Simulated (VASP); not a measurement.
# MoS2 (R3m) in VASP: single point with LDA+U

Aim: the single point of MoS2 with LDA+U.

All numbers are computed with VASP 6.6.1; they aren't measurements. Logs are shortened: lines on timing, memory, paths and dates and some standing lists are left out, and cuts for length are marked.

### 1 The cell of the first run

The structure is trigonal, space group R3m (No. 160). Conventional cell: a = 3.163 Å, b = 3.163 Å, c = 18.370 Å, α = 90.00°, β = 90.00°, γ = 120.00°. Mo (site symmetry 3m) has 6 S at 2.36 Å and 6 Mo at 3.16 Å within 3.2 Å. Within 3.2 Å of S (site symmetry 3m) lie 3 Mo at 2.36 Å and 7 S at 3.00 to 3.16 Å. S (site symmetry 3m) has 3 Mo at 2.36 Å and 7 S at 3.00 to 3.16 Å within 3.2 Å.

### 2 Single point, LDA+U, collinear spin, zero start

File INCAR:

```
PREC = Accurate
ENCUT = 520
EDIFF = 1E-6
ISMEAR = 0
SIGMA = 0.05
LREAL = F
LASPH = T
NELM = 200
ALGO = Normal
ISIF = 2
LWAVE = F
LCHARG = F
ISPIN = 2
MAGMOM = 0 0 0 0 0 0
LORBIT = 11
LMAXMIX = 4
LDAU = T
LDAUTYPE = 2
LDAUL = 2 -1
LDAUU = 3 0
LDAUJ = 0 0
LDAUPRINT = 1
NBANDS = 39
GGA_COMPAT = F
KPAR = 8
```

File KPOINTS:

```
Automatic mesh
0
Gamma
  7 7 7
```

File POSCAR:

```
MoS2
1.0
    1.5814998900     -0.9130793900     12.2466564200
   -1.5814998900     -0.9130793900     12.2466564200
    0.0000000000     -3.6523175600     12.2466564200
Mo S
2 4
Direct
    0.0000000000      0.0000000000      0.0000000000
    0.0000000000      0.0000000000      0.5000000000
    0.7484000000      0.7484000000      0.6258000000
    0.5849000000      0.5849000000      0.7075500000
    0.7484000000      0.7484000000      0.1258000000
    0.5849000000      0.5849000000      0.2075500000
```

Potentials or basis: VASP PAW LDA potentials, release 64 (Mo_sv, S).

Command:

```sh
$ cat potpaw_LDA.64/Mo_sv/POTCAR potpaw_LDA.64/S/POTCAR > POTCAR
$ mpirun -np 8 vasp_std > vasp.out
```

OUTCAR:

```text
PREC = Accurate
   ENCUT = 520
   EDIFF = 1E-6
   ISMEAR = 0
   LREAL = F
   LASPH = T
   NELM = 200
   ISIF = 2
   ISPIN = 2
   LORBIT = 11

 ion  position               nearest neighbor table
   1  0.000  0.000  0.000-   3 2.36   3 2.36   3 2.36   4 2.36   4 2.36   4 2.36
   2  0.000  0.000  0.500-   5 2.36   5 2.36   5 2.36   6 2.36   6 2.36   6 2.36
   3  0.748  0.748  0.626-   1 2.36   1 2.36   1 2.36
   4  0.585  0.585  0.708-   1 2.36   1 2.36   1 2.36
   5  0.748  0.748  0.126-   2 2.36   2 2.36   2 2.36
   6  0.585  0.585  0.208-   2 2.36   2 2.36   2 2.36

  LATTYP: Found a trigonal (rhomboedric) cell.
 ALAT       =    12.3820615957
 COS(alpha) =     0.9673726043

  Lattice vectors:

 A1 = (   0.0000000000,   1.8261587800,  12.2466564200)
 A2 = (  -1.5814998900,  -0.9130793900,  12.2466564200)
 A3 = (   1.5814998900,  -0.9130793900,  12.2466564200)

Analysis of symmetry for initial positions (statically):
=====================================================================
 Subroutine PRICEL returns following result:

  LATTYP: Found a trigonal (rhomboedric) cell.
 ALAT       =     6.3898360106
 COS(alpha) =     0.8774851015
[... 12 lines left out ...]
 Subroutine GETGRP returns: Found  6 space group operations
 (whereof  6 operations were pure point group operations)
 out of a pool of 12 trial point group operations.

The static configuration has the point symmetry C_3v.

Analysis of symmetry for dynamics (positions and initial velocities):
=====================================================================
 Subroutine PRICEL returns following result:

  LATTYP: Found a trigonal (rhomboedric) cell.
 ALAT       =     6.3898360106
 COS(alpha) =     0.8774851015
[... 12 lines left out ...]
 Subroutine GETGRP returns: Found  6 space group operations
 (whereof  6 operations were pure point group operations)
 out of a pool of 12 trial point group operations.

The dynamic configuration has the point symmetry C_3v.

Analysis of structural, dynamic, and magnetic symmetry:
=====================================================================
 Subroutine PRICEL returns following result:

  LATTYP: Found a trigonal (rhomboedric) cell.
 ALAT       =     6.3898360106
 COS(alpha) =     0.8774851015
[... 12 lines left out ...]
 Subroutine GETGRP returns: Found  6 space group operations
 (whereof  6 operations were pure point group operations)
 out of a pool of 12 trial point group operations.

The overall configuration has the point symmetry C_3v.

 Subroutine INISYM returns: Found  6 space group operations
 (whereof  6 operations are pure point group operations),
 and found     2 'primitive' translations

----------------------------------------------------------------------------------------

                                     Primitive cell

  volume of cell :      53.0538

  direct lattice vectors                    reciprocal lattice vectors
    -1.581499890  0.913079390  6.123328210    -0.316155571  0.182532503  0.054436627
     0.000000000 -1.826158780  6.123328210     0.000000000 -0.365065006  0.054436627
     1.581499890  0.913079390  6.123328210     0.316155571  0.182532503  0.054436627

  length of vectors
     6.389836011  6.389836012  6.389836011     0.369101349  0.369101348  0.369101349
[... 151 lines left out ...]
  o =  0.3966  v =  0.0000  0.9979  0.0000 -0.0000 -0.0654  0.0000  0.0000  0.0000  0.0000  0.0000      0.0000  0.0000  0.0000  0.0000  0.0000  0.0000  0.0000  0.0000  0.0000  0.0000
  o =  0.3966  v =  0.0000  0.0000  0.0000  0.0000  0.0000  0.0654 -0.0000  0.0000 -0.9979  0.0000      0.0000  0.0000  0.0000  0.0000  0.0000  0.0000  0.0000  0.0000  0.0000  0.0000
  o =  0.3966  v =  0.0000  0.0000  0.0000  0.0000  0.0000  0.0000  0.9979  0.0000 -0.0000 -0.0654      0.0000  0.0000  0.0000  0.0000  0.0000  0.0000  0.0000  0.0000  0.0000  0.0000
  o =  0.4018  v = -0.9979  0.0000 -0.0000 -0.0654  0.0000  0.0000  0.0000  0.0000  0.0000  0.0000      0.0000  0.0000  0.0000  0.0000  0.0000  0.0000  0.0000  0.0000  0.0000  0.0000
  o =  0.4018  v =  0.0000  0.0654 -0.0000  0.0000  0.9979  0.0000  0.0000  0.0000  0.0000  0.0000      0.0000  0.0000  0.0000  0.0000  0.0000  0.0000  0.0000  0.0000  0.0000  0.0000
  o =  0.4018  v =  0.0000  0.0000  0.0000  0.0000  0.0000 -0.9979  0.0000 -0.0000 -0.0654  0.0000      0.0000  0.0000  0.0000  0.0000  0.0000  0.0000  0.0000  0.0000  0.0000  0.0000
  o =  0.4018  v =  0.0000  0.0000  0.0000  0.0000  0.0000  0.0000  0.0654 -0.0000  0.0000  0.9979      0.0000  0.0000  0.0000  0.0000  0.0000  0.0000  0.0000  0.0000  0.0000  0.0000
  o =  0.4291  v =  0.0000  0.0000  1.0000  0.0000  0.0000  0.0000  0.0000  0.0000  0.0000  0.0000      0.0000  0.0000  0.0000  0.0000  0.0000  0.0000  0.0000  0.0000  0.0000  0.0000
  o =  0.4291  v =  0.0000  0.0000  0.0000  0.0000  0.0000  0.0000  0.0000  1.0000  0.0000  0.0000      0.0000  0.0000  0.0000  0.0000  0.0000  0.0000  0.0000  0.0000  0.0000  0.0000

atom =   2  type =  1  l = 2

 onsite density matrix

spin component  1

  0.4018  0.0000  0.0000  0.0003  0.0000
  0.0000  0.3966  0.0000 -0.0000  0.0003
  0.0000  0.0000  0.4291  0.0000  0.0000
  0.0003 -0.0000  0.0000  0.3966  0.0000
  0.0000  0.0003  0.0000  0.0000  0.4018

spin component  2

  0.4018  0.0000  0.0000  0.0003  0.0000
  0.0000  0.3966  0.0000 -0.0000  0.0003
  0.0000  0.0000  0.4291  0.0000  0.0000
  0.0003 -0.0000  0.0000  0.3966  0.0000
  0.0000  0.0003  0.0000  0.0000  0.4018

 occupancies and eigenvectors

  o =  0.3966  v =  0.0654 -0.0000  0.0000 -0.9979  0.0000  0.0000  0.0000  0.0000  0.0000  0.0000      0.0000  0.0000  0.0000  0.0000  0.0000  0.0000  0.0000  0.0000  0.0000  0.0000
  o =  0.3966  v =  0.0000  0.9979  0.0000 -0.0000 -0.0654  0.0000  0.0000  0.0000  0.0000  0.0000      0.0000  0.0000  0.0000  0.0000  0.0000  0.0000  0.0000  0.0000  0.0000  0.0000
  o =  0.3966  v =  0.0000  0.0000  0.0000  0.0000  0.0000  0.0654 -0.0000  0.0000 -0.9979  0.0000      0.0000  0.0000  0.0000  0.0000  0.0000  0.0000  0.0000  0.0000  0.0000  0.0000
  o =  0.3966  v =  0.0000  0.0000  0.0000  0.0000  0.0000  0.0000  0.9979  0.0000 -0.0000 -0.0654      0.0000  0.0000  0.0000  0.0000  0.0000  0.0000  0.0000  0.0000  0.0000  0.0000
  o =  0.4018  v = -0.9979  0.0000 -0.0000 -0.0654  0.0000  0.0000  0.0000  0.0000  0.0000  0.0000      0.0000  0.0000  0.0000  0.0000  0.0000  0.0000  0.0000  0.0000  0.0000  0.0000
  o =  0.4018  v =  0.0000  0.0654 -0.0000  0.0000  0.9979  0.0000  0.0000  0.0000  0.0000  0.0000      0.0000  0.0000  0.0000  0.0000  0.0000  0.0000  0.0000  0.0000  0.0000  0.0000
  o =  0.4018  v =  0.0000  0.0000  0.0000  0.0000  0.0000 -0.9979  0.0000 -0.0000 -0.0654  0.0000      0.0000  0.0000  0.0000  0.0000  0.0000  0.0000  0.0000  0.0000  0.0000  0.0000
  o =  0.4018  v =  0.0000  0.0000  0.0000  0.0000  0.0000  0.0000  0.0654 -0.0000  0.0000  0.9979      0.0000  0.0000  0.0000  0.0000  0.0000  0.0000  0.0000  0.0000  0.0000  0.0000
  o =  0.4291  v =  0.0000  0.0000  1.0000  0.0000  0.0000  0.0000  0.0000  0.0000  0.0000  0.0000      0.0000  0.0000  0.0000  0.0000  0.0000  0.0000  0.0000  0.0000  0.0000  0.0000
  o =  0.4291  v =  0.0000  0.0000  0.0000  0.0000  0.0000  0.0000  0.0000  1.0000  0.0000  0.0000      0.0000  0.0000  0.0000  0.0000  0.0000  0.0000  0.0000  0.0000  0.0000  0.0000

 number of electron      52.0000002 magnetization       0.0000000

 Free energy of the ion-electron system (eV)
  ---------------------------------------------------
  ext. energy  EPLUGINS =         0.00000000
  ---------------------------------------------------
  free energy    TOTEN  =       -41.61182206 eV

  energy without entropy =      -41.61182206  energy(sigma->0) =      -41.61182206

 E-fermi :   7.9692     XC(G=0): -11.1070

 val. band max:        7.7360613753   @ k =   0.0000   0.0000   0.0000
 cond. band min:       8.6238286933   @ k =  -0.2857   0.2857   0.0000
 fundamental gap:      0.8877673180
 Fermi energy:         7.9691928474

 spin component 1

 k-point     1 :       0.0000    0.0000    0.0000
  band No.  band energies     occupation
      1     -53.8738      1.00000
      2     -53.8738      1.00000
      3     -28.2303      1.00000
      4     -28.2302      1.00000
      5     -28.0199      1.00000
      6     -28.0199      1.00000
[... 1961 lines left out ...]
     37      15.2648      0.00000
     38      15.6289      0.00000

 [... further k-points ...]

 [bands above 38 left out]

------------------------ aborting loop because EDIFF is reached ----------------------------------------

  FORCE on cell =-STRESS in cart. coord.  units (eV):
  Direction    XX          YY          ZZ          XY          YZ          ZX
  --------------------------------------------------------------------------------------
  -------------------------------------------------------------------------------------
  Total        0.5749219      0.5749219      5.4028986      0.0000000      0.0000000     -0.0000000
  in kB        8.6810631      8.6810631     81.5813545      0.0000000      0.0000000     -0.0000000
  external PRESSURE =      32.9811602 kB  Pullay stress =       0.0000000 kB

 VOLUME and BASIS-vectors are now :
 -----------------------------------------------------------------------------
  energy-cutoff  :      520.00
  volume of cell :      106.11
      direct lattice vectors                 reciprocal lattice vectors
     1.581499890 -0.913079390 12.246656420     0.316155571  0.182532503  0.054436627
    -1.581499890 -0.913079390 12.246656420    -0.316155571  0.182532503  0.054436627
     0.000000000 -3.652317560 12.246656420     0.000000000 -0.365065006 -0.027218313

 POSITION                                       TOTAL-FORCE (eV/Angst)
 -----------------------------------------------------------------------------------
      0.00000      0.00000      0.00000         0.000000     -0.000000     -0.002197
      0.00000     -1.82616      6.12333         0.000000     -0.000000     -0.002197
      0.00000     -3.65232     25.99475         0.000000      0.000000      1.038315
      0.00000     -3.65232     22.99126         0.000000     -0.000000     -1.036118
      0.00000     -1.82616     19.87142         0.000000     -0.000000      1.038315
      0.00000     -1.82616     16.86793         0.000000      0.000000     -1.036118
 -----------------------------------------------------------------------------------
    total drift:                                0.000000      0.000001     -0.000017

  FREE ENERGIE OF THE ION-ELECTRON SYSTEM (eV)
  ---------------------------------------------------
  free  energy   TOTEN  =       -41.6118220641 eV

  energy  without entropy=      -41.6118220641  energy(sigma->0) =      -41.61182206

 total charge

# of ion       s       p       d       tot
------------------------------------------
    1        2.315   6.246   3.993  12.554
    2        2.315   6.246   3.993  12.554
    3        1.361   2.362   0.000   3.723
    4        1.361   2.362   0.000   3.723
    5        1.361   2.362   0.000   3.723
    6        1.361   2.362   0.000   3.723
--------------------------------------------------
tot         10.073  21.940   7.987  40.000

 magnetization (x)

# of ion       s       p       d       tot
------------------------------------------
    1        0.000   0.000   0.000   0.000
    2        0.000   0.000   0.000   0.000
    3        0.000  -0.000   0.000  -0.000
    4       -0.000  -0.000   0.000  -0.000
    5        0.000  -0.000   0.000  -0.000
    6       -0.000  -0.000   0.000  -0.000
--------------------------------------------------
tot          0.000  -0.000   0.000   0.000
```

Run time: 17 min. Hardware: 8 MPI ranks of AMD EPYC 7R13 (Zen 3), shared host; peak memory 1.4 GiB.

What came out:

| Property | Result |
| --- | --- |
| Free energy | -41.6118 eV |
| Pressure | 3.3 GPa |
| Largest force | 1.038 eV/Å |
| Band gap on the k mesh | 0.89 eV |
| Net moment | 0.00 μB per cell |
| Valence electrons inside the program's atomic spheres | Mo 12.55; S 3.72 |

Forces on the atoms (eV/Å):
```
Mo   0.000  0.000 -0.002
Mo   0.000  0.000 -0.002
S    0.000  0.000  1.038
S    0.000  0.000 -1.036
S    0.000  0.000  1.038
S    0.000  0.000 -1.036
```

Stress tensor (GPa, compression positive):
```
0.87 0.00 0.00
0.00 0.87 0.00
0.00 0.00 8.16
```

Levels at points of the mesh, in eV from the valence-band top:
Spin up:
```csv
k point,band 24,band 25,band 26,band 27,band 28,band 29
"(0.00, 0.00, 0.00)",-1.33,-1.22,0.00,1.90,1.90,1.99
```
Spin down:
```
           k point  band 23  band 24  band 25  band 26  band 27  band 28  band 29  band 30
(0.00, 0.00, 0.00)    -2.60    -1.33    -1.22     0.00     1.90     1.90     1.99     1.99
```

Eigenvalues of the final occupation matrices:
```csv
site,spin,trace,eigenvalues
site 1 d,1,2.03,0.40 0.40 0.40 0.40 0.43
site 1 d,2,2.03,0.40 0.40 0.40 0.40 0.43
site 2 d,1,2.03,0.40 0.40 0.40 0.40 0.43
site 2 d,2,2.03,0.40 0.40 0.40 0.40 0.43
```

Caveat: the stress differs along the axes, from 1 to 8 GPa; forces of over 1 eV/Å act on the atoms, so gaps and moduli don't describe the material at rest. A k mesh can miss the band edges.
